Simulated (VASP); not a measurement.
# Si11N16 (a cell with a defect) in VASP: settings compared

Aim: see how the results for Si11N16 (a cell with a defect) move with the level of theory and the settings. Levels: PBEsol, r2SCAN. Tasks: single point.

All numbers are computed with VASP 6.6.1; they aren't measurements. Logs are shortened: lines on timing, memory, paths and dates and some standing lists are left out, and cuts for length are marked.

### 1 The cell of the first run

The cell holds a defect, 27 atoms: a = 7.663 Å, b = 7.663 Å, c = 5.852 Å, α = 90.00°, β = 90.00°, γ = 120.00°.

### 2 Single point, PBEsol, collinear spin

Input file INCAR:

```
SYSTEM = Si11N16
PREC     = Accurate       ! precision mode
ENCUT    = 520            ! plane-wave cutoff, eV
EDIFF    = 1E-6           ! SCF threshold, eV
ISMEAR   = -1             ! smearing method
SIGMA    = 0.01           ! smearing width, eV
LREAL    = .False.        ! projectors in reciprocal space
LASPH    = .True.         ! aspherical terms in the spheres
NELM     = 200            ! most SCF steps
ALGO     = Normal         ! electronic algorithm
ISIF     = 2              ! what is computed and relaxed
LWAVE    = .False.        ! write WAVECAR
LCHARG   = .False.        ! write CHGCAR
ISPIN    = 2              ! spin polarisation
MAGMOM   = 0 0 0 0 0 0 0 0 0 0 0 0.01 0.06 0 0.05 0 0.28 0.04 0 0.02 0 0 0 0 0.27 0 0 ! initial moments
LORBIT   = 11             ! projections on sites
NUPDOWN  = 1.0            ! fixed moment
GGA      = PS             ! functional
NELECT   = 127.0        
NBANDS   = 85             ! bands
GGA_COMPAT= .False.
```

Input file KPOINTS:

```
Automatic mesh
0
Gamma
  1 1 1
  0.25 0.25 0.25
```

Input file POSCAR:

```
Si11N16
1.0
    7.6633883300      0.0000000000      0.0000000000
   -3.8316941700      6.6366889800      0.0000000000
    0.0000000000      0.0000000000      5.8522780000
Si N
11 16
Direct
    0.2307825800      0.8293143300      0.3675153000
    0.4021374700      0.2257266200     -0.3727936600
    0.8215233100      0.5858499800      0.1285900800
    0.1774691800      0.4010029000      0.3765448700
    0.5876035300      0.7617644000      0.3745911900
    0.7671945200      0.1775857200      0.1273489900
    0.2296149600      0.8289164200      0.8836014100
    0.8213225000      0.5883970300      0.6271780800
    0.1759098800      0.4018138600      0.8694494400
    0.5878175800      0.7627691100      0.8756774500
    0.7634693000      0.1724987300      0.6255813800
    0.3297171200      0.6641720400      0.3759766000
    0.6884011700      0.3396295900      0.1379233500
    0.9666280000      0.6756592200      0.3825471500
    0.2918187700      0.9569513400      0.1254564500
    0.6715607200      0.7027350400      0.1250020900
    0.3334133900      0.3107088500      0.4018971000
    0.0367000000      0.3197067700      0.1229119300
    0.7013846300      0.0247725800      0.3770123800
    0.3294722400      0.6650000300      0.8698841300
    0.6634152600      0.3291022900      0.6318874900
    0.9651939200      0.6720250700      0.8728624600
    0.3015152400      0.9649482400      0.6260800800
    0.6706285600      0.7012669800      0.6255848200
    0.3302121200      0.3105171800      0.8502377400
    0.0211101800      0.3363464800      0.6219418900
    0.7020901200      0.0262089800      0.8750664300
```

Potentials or basis: VASP PAW PBE potentials, release 64 (Si, N).

Run with:

```sh
> cat potpaw_PBE.64/Si/POTCAR potpaw_PBE.64/N/POTCAR > POTCAR
> mpirun -np 1 vasp_std > vasp.out
```

OUTCAR:

```text
SYSTEM = Si11N16
   PREC = Accurate
   ENCUT = 520
   EDIFF = 1E-6
   ISMEAR = -1
   LREAL = .False.
   LASPH = .True.
   NELM = 200
   ISIF = 2
   ISPIN = 2
   LORBIT = 11
   NUPDOWN = 1.0
   GGA = PS
   NELECT = 127.0

 ion  position               nearest neighbor table
   1  0.231  0.829  0.368-  15 1.65  23 1.76  14 1.76  12 1.77   7 2.83   7 3.02   5 3.03   2 3.05
                             3 3.07   4 3.10   8 3.13
   2  0.402  0.226  0.627-  17 1.67  25 1.67  23 1.75  21 1.75  11 2.99   8 3.02   9 3.03   7 3.04
                             4 3.04   1 3.05
   3  0.822  0.586  0.129-  13 1.64  16 1.78  14 1.78  22 1.78   8 2.92   8 2.93   6 2.94   1 3.07
                             7 3.08   5 3.09  10 3.11
   4  0.177  0.401  0.377-  17 1.66  12 1.75  18 1.76  26 1.77   9 2.88   9 2.97   5 2.97   2 3.04
                             6 3.09   1 3.10  11 3.11
   5  0.588  0.762  0.375-  12 1.73  16 1.74  19 1.75  24 1.75  10 2.92  10 2.93   4 2.97   1 3.03
                             3 3.09   8 3.09  11 3.10   6 3.12
   6  0.767  0.178  0.127-  13 1.63  19 1.78  27 1.79  18 1.79  11 2.92  11 2.94   3 2.94   4 3.09
                             9 3.11   5 3.12  10 3.13
   7  0.230  0.829  0.884-  15 1.65  23 1.76  22 1.77  20 1.77   1 2.83   1 3.02  10 3.03   2 3.04
                             3 3.08   9 3.09   8 3.11
   8  0.821  0.588  0.627-  22 1.73  14 1.73  21 1.73  24 1.76   3 2.92   3 2.93  11 2.99   2 3.02
                            10 3.08   5 3.09   7 3.11   1 3.13
   9  0.176  0.402  0.869-  25 1.65  18 1.75  20 1.75  26 1.78   4 2.88   4 2.97  10 2.98   2 3.03
[... 7 lines left out ...]
  14  0.967  0.676  0.383-   8 1.73   1 1.76   3 1.78
  15  0.292  0.957  0.125-   1 1.65   7 1.65
  16  0.672  0.703  0.125-   5 1.74  10 1.75   3 1.78
  17  0.333  0.311  0.402-   4 1.66   2 1.67
  18  0.037  0.320  0.123-   9 1.75   4 1.76   6 1.79
  19  0.701  0.025  0.377-   5 1.75  11 1.76   6 1.78
  20  0.329  0.665  0.870-  10 1.73   9 1.75   7 1.77
  21  0.663  0.329  0.632-  11 1.72   8 1.73   2 1.75
  22  0.965  0.672  0.873-   8 1.73   7 1.77   3 1.78
  23  0.302  0.965  0.626-   2 1.75   7 1.76   1 1.76
  24  0.671  0.701  0.626-  10 1.75   5 1.75   8 1.76
  25  0.330  0.311  0.850-   9 1.65   2 1.67
  26  0.021  0.336  0.622-  11 1.73   4 1.77   9 1.78
  27  0.702  0.026  0.875-  10 1.75  11 1.76   6 1.79

  LATTYP: Found a hexagonal cell.
 ALAT       =     7.6633883300
 C/A-ratio  =     0.7636671597

  Lattice vectors:

 A1 = (   7.6633883300,   0.0000000000,   0.0000000000)
 A2 = (  -3.8316941700,   6.6366889800,   0.0000000000)
 A3 = (   0.0000000000,   0.0000000000,   5.8522780000)

Analysis of symmetry for initial positions (statically):
=====================================================================
 Subroutine PRICEL returns:
 Original cell was already a primitive cell.

 Routine SETGRP: Setting up the symmetry group for a
 hexagonal supercell.

 Subroutine GETGRP returns: Found  1 space group operations
 (whereof  1 operations were pure point group operations)
 out of a pool of 24 trial point group operations.

The static configuration has the point symmetry C_1 .

Analysis of symmetry for dynamics (positions and initial velocities):
=====================================================================
 Subroutine PRICEL returns:
 Original cell was already a primitive cell.

 Routine SETGRP: Setting up the symmetry group for a
 hexagonal supercell.

 Subroutine GETGRP returns: Found  1 space group operations
 (whereof  1 operations were pure point group operations)
 out of a pool of 24 trial point group operations.

The dynamic configuration has the point symmetry C_1 .

Analysis of structural, dynamic, and magnetic symmetry:
=====================================================================
 Subroutine PRICEL returns:
 Original cell was already a primitive cell.

 Routine SETGRP: Setting up the symmetry group for a
 hexagonal supercell.

 Subroutine GETGRP returns: Found  1 space group operations
 (whereof  1 operations were pure point group operations)
 out of a pool of 24 trial point group operations.

The overall configuration has the point symmetry C_1 .

 Subroutine INISYM returns: Found  1 space group operations
 (whereof  1 operations are pure point group operations),
 and found     1 'primitive' translations

----------------------------------------------------------------------------------------

                                     Primitive cell

[... 103 lines left out ...]
   k-points           NKPTS =      6   k-points in BZ     NKDIM =      6   number of bands    NBANDS=     85
   number of dos      NEDOS =    301   number of ions     NIONS =     27
   total plane-waves  NPLWV = 172800
   dimension x,y,z NGX =    60 NGY =   60 NGZ =   48
   dimension x,y,z NGXF=   120 NGYF=  120 NGZF=   96
   ions per type =              11  16
   NGX,Y,Z   is equivalent  to a cutoff of  13.02, 13.02, 13.64 a.u.
   NGXF,Y,Z  is equivalent  to a cutoff of  26.03, 26.03, 27.27 a.u.
 SYSTEM =  Si11N16
   PREC   = accura    normal or accurate (medium, high low for compatibility)
   ISTART =      0    job   : 0-new  1-cont  2-samecut
   ICHARG =      2    charge: 1-file 2-atom 10-const
   ISPIN  =      2    spin polarized calculation?
   LNONCOLLINEAR =      F non collinear calculations
   LSORBIT =      F    spin-orbit coupling
   LASPH  =      T    aspherical Exc in radial PAW
   ENCUT  =  520.0 eV  38.22 Ry    6.18 a.u.  14.25 14.25 10.88*2*pi/ulx,y,z
   NELM   =    200;   NELMIN=  2; NELMDL= -5     # of ELM steps
   EDIFF  = 0.1E-05   stopping-criterion for ELM
   LREAL  =      F    real-space projection
   EDIFFG = 0.1E-04   stopping-criterion for IOM
   NSW    =      0    number of steps for IOM
   IBRION =     -1    ionic relax: 0-MD 1-quasi-New 2-CG
   NFREE  =      0    steps in history (QN), initial steepest desc. (CG)
   ISIF   =      2    stress and relaxation
   ISYM   =      2    0-nonsym 1-usesym 2-fastsym
   POTIM  = 0.5000    time-step for ionic-motion
   TEBEG  =    0.0;   TEEND  =   0.0 temperature during run
   PSTRESS=    0.0 pullay stress
   NELECT =     127.0000    total number of electrons
   NUPDOWN=       1.0000    fix difference up-down
   EMIN   =  10.00;   EMAX   =-10.00  energy-range for DOS
   EFERMI =   0.00;   METHOD = LEGACY
   ISMEAR =    -1;   SIGMA  =   0.01  broadening in eV -4-tet -1-fermi 0-gaus
   EFERMI_NEDOS =   21; number of points for ismear=-14 and -15
   IALGO  =     38    algorithm
   IMIX   =      4    mixing-type and parameters
     AMIX     =   0.40;   BMIX     =  1.00
     AMIX_MAG =   1.60;   BMIX_MAG =  1.00
  volume/ion in A,a.u.               =      11.02        74.39
  Fermi-wavevector in a.u.,A,eV,Ry     =   1.232472  2.329034 20.667069  1.518987
  Thomas-Fermi vector in A             =   2.367241
   LORBIT       =     11    0 simple, 1 ext, 2 COOP (PROOUT), +10 PAW based schemes
   GGA     = PS    functional components
   LHFCALC =     F    Hartree Fock is set to
   AEXX    =    0.0000 exact exchange contribution
   IVDW    =     0    specifies the selected vdW correction
   LEPSILON=     F    determine dielectric tensor
   LRPA    =     F    only Hartree local field effects (RPA)
 spin polarized calculation
  energy-cutoff  :      520.00
  volume of cell :      297.64
 maximum number of plane-waves:      8005
 NGX is ok and might be reduce to    60
   NGX = 29   NGY = 29   NGZ = 21

 number of electron     126.9999998 magnetization       0.9999950

 Free energy of the ion-electron system (eV)
  ---------------------------------------------------
  ext. energy  EPLUGINS =         0.00000000
  ---------------------------------------------------
  free energy    TOTEN  =      -206.16117669 eV

  energy without entropy =     -206.16117669  energy(sigma->0) =     -206.16117669

 E-fermi :   6.0964     XC(G=0): -10.8307

 val. band max:        5.9495266398   @ k =   0.5000   0.2500   0.2500
 cond. band min:       6.4532252267   @ k =  -0.2500   0.5000   0.2500
 fundamental gap:      0.5036985869
 Fermi energy:         6.1911093731

 spin component 1

 k-point     1 :       0.2500    0.2500    0.2500
  band No.  band energies     occupation
      1     -11.9290      1.00000
      2     -11.4981      1.00000
      3     -11.0496      1.00000
      4     -10.6454      1.00000
      5     -10.3229      1.00000
      6     -10.1625      1.00000
[... 457 lines left out ...]
     74      11.9175      0.00000
     75      12.0894      0.00000
 Fermi energy:         6.0964284783

 spin component 2

 k-point     1 :       0.2500    0.2500    0.2500
  band No.  band energies     occupation
      1     -11.9199      1.00000
      2     -11.4803      1.00000
      3     -11.0102      1.00000
      4     -10.6356      1.00000
      5     -10.3083      1.00000
      6     -10.1460      1.00000
[... 457 lines left out ...]
     74      11.9330      0.00000
     75      12.1125      0.00000
 [bands above 75 left out]

------------------------ aborting loop because EDIFF is reached ----------------------------------------

  FORCE on cell =-STRESS in cart. coord.  units (eV):
  Direction    XX          YY          ZZ          XY          YZ          ZX
  --------------------------------------------------------------------------------------
  -------------------------------------------------------------------------------------
  Total       34.3202245     30.2735088     24.4448905     -1.9761018      0.0044097      0.0054801
  in kB      184.7410705    162.9581536    131.5834992    -10.6370856      0.0237366      0.0294984
  external PRESSURE =     159.7609077 kB  Pullay stress =       0.0000000 kB

 VOLUME and BASIS-vectors are now :
 -----------------------------------------------------------------------------
  energy-cutoff  :      520.00
  volume of cell :      297.64
      direct lattice vectors                 reciprocal lattice vectors
     7.663388330  0.000000000  0.000000000     0.130490582  0.075338772  0.000000000
    -3.831694170  6.636688980  0.000000000     0.000000000  0.150677545  0.000000000
     0.000000000  0.000000000  5.852278000     0.000000000  0.000000000  0.170873632

 POSITION                                       TOTAL-FORCE (eV/Angst)
 -----------------------------------------------------------------------------------
     -1.40910      5.50390      2.15080        -0.045158     -0.058321      0.046730
      2.21682      1.49808      3.67059        -0.023750      0.083632      0.050875
      4.05085      3.88810      0.75254        -0.002129      0.123650     -0.062817
     -0.17651      2.66133      2.20365         0.026273      0.048138     -0.001868
      1.58419      5.05559      2.19221         0.026187     -0.115518      0.026520
      5.19886      1.17858      0.74528         0.151286     -0.085320     -0.071161
[... 19 lines left out ...]
     -1.12700      2.23223      3.63978        -0.126236     -0.095734      0.117462
      5.27996      0.17394      5.12113        -0.046868      0.089896      0.028037
 -----------------------------------------------------------------------------------
    total drift:                                0.000290     -0.000159     -0.000259

  FREE ENERGIE OF THE ION-ELECTRON SYSTEM (eV)
  ---------------------------------------------------
  free  energy   TOTEN  =      -206.1611766878 eV

  energy  without entropy=     -206.1611766878  energy(sigma->0) =     -206.16117669

 total charge

# of ion       s       p       d       tot
------------------------------------------
    1        0.690   1.008   0.000   1.698
    2        0.695   1.046   0.000   1.740
    3        0.691   1.002   0.000   1.693
    4        0.690   1.008   0.000   1.697
    5        0.686   0.988   0.000   1.674
    6        0.687   0.996   0.000   1.683
[... 19 lines left out ...]
   26        1.222   2.706   0.000   3.927
   27        1.218   2.700   0.000   3.918
--------------------------------------------------
tot         27.227  54.113   0.000  81.339

 magnetization (x)

# of ion       s       p       d       tot
------------------------------------------
    1       -0.000   0.001   0.000   0.000
    2       -0.003  -0.005   0.000  -0.008
    3       -0.000   0.001   0.000   0.001
    4       -0.000   0.001   0.000   0.001
    5       -0.000   0.000   0.000  -0.000
    6       -0.001  -0.000   0.000  -0.001
[... 19 lines left out ...]
   26       -0.001   0.001   0.000   0.000
   27       -0.000  -0.000   0.000  -0.000
--------------------------------------------------
tot          0.022   0.690   0.000   0.712
```

It took 14 min on 1 thread of Intel Xeon 8259CL, shared host; peak memory 0.66 GiB.

Results:

```
Free energy                                           : -206.1612 eV
Largest force                                         : 0.265 eV/Å
Net moment                                            : 1.00 μB per cell
Site moments                                          : Si +0.00, -0.01, -0.00 (each value once); N +0.01, +0.07, +0.00, +0.04, -0.00, +0.28 (each value once) μB
Valence electrons inside the program's atomic spheres : Si 1.70, 1.74, 1.69, 1.67, 1.68, 1.71 (each value once); N 3.94, 3.91, 3.93, 3.88, 3.85, 3.92, 3.97, 3.86 (each value once)
```

Forces on the atoms (eV/Å):
```
Si  -0.045 -0.058  0.047
Si  -0.024  0.084  0.051
Si  -0.002  0.124 -0.063
Si   0.026  0.048 -0.002
Si   0.026 -0.116  0.027
Si   0.151 -0.085 -0.071
Si   0.018 -0.090  0.027
Si  -0.020 -0.068  0.014
Si  -0.046  0.137 -0.043
Si  -0.024 -0.129  0.004
Si   0.060  0.099 -0.005
N   -0.071 -0.005  0.085
N   -0.046  0.019 -0.183
N    0.057 -0.007 -0.142
N    0.052 -0.020 -0.006
N   -0.002 -0.005  0.041
N   -0.123  0.113  0.038
N   -0.159 -0.064  0.148
N   -0.027  0.113  0.010
N   -0.027 -0.025  0.031
N    0.082  0.024 -0.059
N    0.094  0.084  0.095
N    0.033 -0.119 -0.032
N   -0.005 -0.004  0.020
N    0.193 -0.045 -0.176
N   -0.126 -0.096  0.117
N   -0.047  0.090  0.028
```

Caveat: the k points lie up to 0.54 Å⁻¹ apart; the cell carries a net charge on a neutralising background, which shifts energy and pressure; the cell is charged against a uniform background, so pressure and absolute levels hang on convention; the PAW data sets were made with another functional, which shifts forces and pressure a little; the total moment is fixed, so each spin has its own Fermi level and the state may be an excited one.

### 3 Single point, r2SCAN, collinear spin

Input file POSCAR:

```
Si11N16
1.0
    7.6633883300      0.0000000000      0.0000000000
   -3.8316941700      6.6366889800      0.0000000000
    0.0000000000      0.0000000000      5.8522780000
Si N
11 16
Direct
    0.2298324300      0.8288393100      0.3829555800
    0.4023360800      0.2257246700      0.1266230700
    0.8215111000      0.5883144400      0.1266714500
    0.1760626200      0.4017031600      0.3689339000
    0.5879630300      0.7625859100      0.3752047100
    0.7635329500      0.1723474700      0.1251546400
    0.2309296600      0.8292406500      0.8669589200
    0.8217139000      0.5857376600      0.6280511500
    0.1775947700      0.4009264400      0.8759846300
    0.5877557500      0.7616402200      0.8740681400
    0.7673721000      0.1774859200      0.6268654000
    0.3296291300      0.6648376900      0.3693774300
    0.6636118100      0.3290316000      0.1314949500
    0.9653982700      0.6718338800      0.3722892200
    0.3015910100      0.9648896800      0.1255060200
    0.6707723400      0.7011194100      0.1250777300
    0.3305511800      0.3106348400      0.3496574800
    0.0212308100      0.3361557200      0.1213712300
    0.7022287500      0.0260638100      0.3746082500
    0.3298305500      0.6640604000      0.8753267800
    0.6886134100      0.3395478200      0.6374107600
    0.9667622700      0.6755192000      0.8819992100
    0.2919058000      0.9567852700      0.6248556600
    0.6717644300      0.7026256500      0.6245279200
    0.3337748600      0.3109188200      0.9012406000
    0.0368378700      0.3195505900      0.6223121700
    0.7015241700      0.0246980200      0.8764956900
```

Input file INCAR.step1:

```
PREC = Accurate ; ENCUT = 580
ISMEAR = -1 ; SIGMA = 0.01
LREAL = F ; LASPH = T
NELM = 200 ; ISPIN = 2
MAGMOM = 0 0 0 0 0 0 0 0 0 0 0 0.02 0 0 0 0 0.31 0 0 0 0.04 0 0.04 0 0.32 0.03 0 ; NUPDOWN = 1.0
NELECT = 127.0 ; NBANDS = 85
GGA = PE ; ALGO = Normal
EDIFF = 1E-5 ; LWAVE = T
LCHARG = F ; GGA_COMPAT = F
```

Input file INCAR.step2:

```
PREC = Accurate ; ENCUT = 580
EDIFF = 1E-6 ; ISMEAR = -1
SIGMA = 0.01 ; LREAL = F
LASPH = T ; NELM = 200
ALGO = Normal ; ISIF = 2
LWAVE = F ; LCHARG = F
ISPIN = 2 ; MAGMOM = 0 0 0 0 0 0 0 0 0 0 0 0.02 0 0 0 0 0.31 0 0 0 0.04 0 0.04 0 0.32 0.03 0
LORBIT = 11 ; NUPDOWN = 1.0
METAGGA = R2SCAN ; LMIXTAU = T
NELECT = 127.0 ; NBANDS = 85
ISTART = 1 ; GGA_COMPAT = F
```

KPOINTS is that of step 2.

Potentials or basis: VASP PAW PBE potentials, release 64 (Si, N).

Run with:

```sh
> cat potpaw_PBE.64/Si/POTCAR potpaw_PBE.64/N/POTCAR > POTCAR
> cp INCAR.step1 INCAR
> mpirun -np 1 vasp_std > vasp.out
> cp INCAR.step2 INCAR
> mpirun -np 1 vasp_std > vasp.out
```

It took 39 min on 1 thread of Intel Xeon 8259CL, shared host; peak memory 0.76 GiB.

It converged, with:

| Item | Value |
| --- | --- |
| Free energy | -250.4394 eV |
| Largest force | 0.528 eV/Å |
| Net moment | 1.00 μB per cell |
| Site moments | Si +0.00, -0.01, -0.00 (each value once); N +0.01, -0.00, +0.00, +0.32, +0.05, +0.03, +0.33 (each value once) μB |
| Valence electrons inside the program's atomic spheres | Si 1.68, 1.72, 1.69, 1.66, 1.67 (each value once); N 4.00, 4.02, 3.99, 3.90, 3.98, 3.97, 3.94 (each value once) |

Forces in eV/Å, atoms in the order of the input:
```
Si  -0.060 -0.024  0.225
Si   0.123  0.002  0.059
Si  -0.025  0.011  0.019
Si  -0.097  0.133  0.035
Si  -0.002  0.001  0.010
Si   0.096  0.137 -0.007
Si  -0.135  0.008 -0.144
Si  -0.011 -0.187 -0.052
Si  -0.066  0.061 -0.085
Si   0.041  0.024  0.016
Si  -0.046  0.186 -0.056
N    0.071 -0.068  0.035
N    0.090  0.006 -0.087
N    0.055  0.062  0.045
N   -0.023 -0.067 -0.037
N   -0.090 -0.014  0.022
N    0.068 -0.066 -0.520
N    0.010 -0.147  0.134
N   -0.052  0.113 -0.021
N    0.045 -0.054  0.100
N    0.307  0.168 -0.241
N    0.029 -0.041 -0.092
N    0.048 -0.449 -0.005
N   -0.131  0.003  0.043
N   -0.242  0.078  0.380
N    0.023 -0.008  0.162
N   -0.028  0.133  0.061
```

Caveat: the k points lie up to 0.54 Å⁻¹ apart; the cell carries a net charge on a neutralising background, which shifts energy and pressure; the cell is charged against a uniform background, so pressure and absolute levels hang on convention; the PAW data sets were made with another functional, which shifts forces and pressure a little; the total moment is fixed, so each spin has its own Fermi level and the state may be an excited one.
